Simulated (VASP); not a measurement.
Here is a VASP 6.6.1 calculation.

The input INCAR:

```
SYSTEM = AlSi11N15
  PREC = Accurate
  ENCUT = 520
  EDIFF = 1E-6
  ISMEAR = -1
  SIGMA = 0.01
  LREAL = .False.
  LASPH = .True.
  NELM = 120
  ALGO = Normal
  ISIF = 2
  LWAVE = .False.
  LCHARG = .False.
  GGA = PE
  NBANDS = 80
  GGA_COMPAT = .False.
```

The input KPOINTS:

```
regular mesh
0
Gamma
  1 1 1
  0 0 0
```

File POSCAR:

```
AlSi11N15
1.0
    7.6633883300      0.0000000000      0.0000000000
   -3.8316941700      6.6366889800      0.0000000000
    0.0000000000      0.0000000000      5.8522780000
Si N Al
11 15 1
Direct
    0.2493097093      0.8427337814      0.3827702648
    0.3913771377      0.2324360844      0.1244503422
    0.8328110540      0.5943171379      0.1243847268
    0.1675468365      0.4108904317      0.3733935743
    0.5916112769      0.7570345718      0.3733660636
    0.7721585578      0.1694242420      0.1244457287
    0.2494276759      0.8428507072      0.8659916703
    0.8297118257      0.5847347995      0.6244148005
    0.1675911188      0.4110011797      0.8754649044
    0.5916569039      0.7570222162      0.8754708850
    0.7595583825      0.1622623877      0.6244831500
    0.3348365320      0.6712410380      0.3771474971
    0.6610234409      0.3268236626      0.1244930607
    0.9744575789      0.6774287621      0.3814002001
    0.2886529372      0.9683449110      0.1244165093
    0.6681284008      0.6926407149      0.1244363306
    0.3180549565      0.3021646797      0.3662895030
    0.0259651354      0.3509496990      0.1244173636
    0.7199654758      0.0257437105      0.3733711898
    0.3349028694      0.6713303898      0.8716084574
    0.9744956908      0.6774522678      0.8673935175
    0.3862188547      1.0101059459      0.6245171538
    0.6535399906      0.6722245104      0.6243966879
    0.3182688437      0.3024580489      0.8826472358
    0.0218505185      0.3352052517      0.6244506840
    0.7201458553      0.0257336151      0.8755498286
    0.4343599449      0.2773196101      0.6244491461
```

Potentials or basis: VASP PAW PBE potentials, release 64 (Si, N, Al).

Launch:

```bash
$ cat potpaw_PBE.64/Si/POTCAR potpaw_PBE.64/N/POTCAR potpaw_PBE.64/Al/POTCAR > POTCAR
$ mpirun -np 1 vasp_gam > vasp.out
```

Estimate the pressure.

-2.6 GPa.

What does it give for the largest force?

2.609 eV/Å.

Forces in eV/Å, atoms in the order of the input:
```
Si   0.119  0.093 -0.092
Si   0.048  0.052 -0.002
Si   0.083  0.252  0.002
Si   0.153  0.044  0.011
Si   0.004  0.076  0.066
Si  -0.026  0.130  0.001
Si   0.113  0.083  0.103
Si  -0.018 -0.193 -0.001
Si   0.155  0.042 -0.010
Si   0.001  0.076 -0.066
Si   0.046  0.380 -0.002
N    0.041  0.003 -0.050
N    0.009  0.137 -0.002
N    0.093  0.145  0.042
N    0.066  0.081 -0.001
N    0.063  0.259  0.000
N    0.193  0.064  0.047
N    0.181 -0.081  0.002
N   -0.361  0.187  0.074
N    0.040  0.001  0.053
N    0.091  0.144 -0.040
N   -1.558 -2.093 -0.012
N    0.075  0.265  0.000
N    0.196  0.058 -0.047
N    0.226  0.052 -0.002
N   -0.367  0.187 -0.076
Al   0.333 -0.447  0.001
```

Caveat: the k points lie up to 1.07 Å⁻¹ apart, too coarse for converged energies, forces and pressures.

Run time: the PBE single point behind this (27 atoms in its input) took 55 s of wall time on one MPI rank of Intel Xeon 8481C. The host was shared with other jobs, which can slow a run.
